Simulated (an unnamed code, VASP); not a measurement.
**Zn2O in VASP and in the unnamed code**

INCAR

```
SYSTEM = Zn2O
PREC = Accurate
ENCUT = 600
EDIFF = 1E-6
ISMEAR = 0
SIGMA = 0.1
LREAL = .FALSE.
LASPH = .TRUE.
NELM = 100
ALGO = Normal
ISIF = 3
LWAVE = .FALSE.
LCHARG = .FALSE.
GGA = PS
IBRION = 2
NSW = 80
EDIFFG = -0.05
```

KPOINTS

```
regular mesh
0
G
  6 6 6
  0 0 0
```

Contents of POSCAR:

```
Zn2O
1.0
    4.0547033206      0.0000000000      0.0000000000
    0.0000000000      4.0547033206      0.0000000000
    0.0000000000      0.0000000000      4.0547033206
Zn O
4 2
Direct
    0.2500000000      0.2500000000      0.2500000000
    0.2500000000      0.7500000000      0.7500000000
    0.7500000000      0.7500000000      0.2500000000
    0.7500000000      0.2500000000      0.7500000000
    0.0000000000      0.0000000000      0.0000000000
    0.5000000000      0.5000000000      0.5000000000
```

Input for the unnamed code:

```yaml
crystal:
  lattice:
    - [4.0547033206, 0.0, 0.0]
    - [0.0, 4.0547033206, 0.0]
    - [0.0, 0.0, 4.0547033206]
  atoms:
    - { symbol: Zn, position: [0.25, 0.25, 0.25] }
    - { symbol: Zn, position: [0.25, 0.75, 0.75] }
    - { symbol: Zn, position: [0.75, 0.75, 0.25] }
    - { symbol: Zn, position: [0.75, 0.25, 0.75] }
    - { symbol: O, position: [0.0, 0.0, 0.0] }
    - { symbol: O, position: [0.5, 0.5, 0.5] }
basis:
  ecutwfc: 420
kpoints:
  mp_grid: { grid: [6, 6, 6] }
hamiltonian:
  xc: pbesol
scf:
  occupations: { method: gaussian, width: 0.1 }
output:
  forces: true
  stress: true
  eigenvalues: true
relax:
  adjacent_minimum: "off"
  f_tol: 0.05
  max_steps: 60
  cell: { stress_tol: 0.5 }
```

Alike in both runs: task relaxation of cell and atoms; functional PBEsol; k mesh 6 × 6 × 6; occupations gaussian, width 0.1 eV; no spin polarisation.

```csv
,VASP,unnamed code
version,VASP 6.6.1,unnamed code
potentials or method,"VASP PAW PBE potentials, release 64 (Zn, O), cutoff 600 eV","scalar-relativistic, plane waves, PAW"
valence electrons in the cell,60,60
```

|  | VASP | unnamed code | unnamed code less VASP |
| --- | --- | --- | --- |
| gap on the k mesh at the Fermi level, each at its own relaxed structure (eV) | none | none | - |
| relaxed volume (Å³/atom) | 15.33 | 15.30 | -0.034 |
| relaxed length of the cell vector where the two differ most in proportion (Å) | 4.514 | 4.511 | -0.0033 |

VASP's potentials were made for PBE, not for PBEsol. A gap of «none» marks a metal or a gap that the smearing closes.

Noted on VASP's run: the volume moved by over 15 %.

Cost of the runs:

- unnamed code: 62 s of wall time on 1 thread of an Intel Xeon Platinum 8259CL (Skylake/Cascade Lake), started by `dft run input.yaml --threads 1 --pin off --max-ram 2560MiB --backend cpu --events-out ev --progress --plain --runs-dir out`.

Each run was timed once on a shared host, so it is rough. The unnamed code's time covers its whole relaxation, of 9 steps. The unnamed code was a development build. These times show the scale of the cost.
